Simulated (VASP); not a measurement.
A run of VASP 6.6.1 is set up as follows.

File INCAR:

```
SYSTEM = Rh
ALGO = Fast ; EDIFF = 1E-6
ENCUT = 520 ; GGA = PE
ISIF = 2 ; ISMEAR = 0
LASPH = .True. ; LCHARG = .True.
LELF = .True. ; LREAL = .False.
LVHAR = .True. ; LWAVE = .False.
NBANDS = 14 ; NELM = 80
PREC = Accurate ; SIGMA = 0.15
```

The input KPOINTS:

```
k-points
0
Gamma
  22 22 22
  0 0 0
```

File POSCAR:

```
Rh
1.0
    0.0000000000      1.9966275000      1.8064725000
    1.9966275000      0.0000000000      1.8064725000
    1.9966275000      1.9966275000      0.0000000000
Rh
1
Direct
    0.0000000000      0.0000000000      0.0000000000
```

Potentials or basis: VASP PAW PBE potentials, release 64 (Rh_pv).

Run with:

```bash
$ cat potpaw_PBE.64/Rh_pv/POTCAR > POTCAR
$ mpirun -np 1 vasp_std > vasp.out
```

Task: What does it give for the pressure?

Result: -4.8 GPa.

Task: Predict the band gap on the k mesh.

Result: Zero (an odd number of electrons rules out a gap without spin polarisation).

Stress tensor (GPa, compression positive):
```
-10.95   0.00   0.00
  0.00 -10.95   0.00
  0.00   0.00   7.52
```

Caveat: the cell differs from its parent crystal (strain +0.050 along x and y, -0.050 along z); the stress differs along the axes, from -11 to 8 GPa.

Run time: the PBE single point behind this took 58 s (wall time) on one MPI rank of Intel Xeon 6975P-C (Granite Rapids). The host was shared with other jobs.
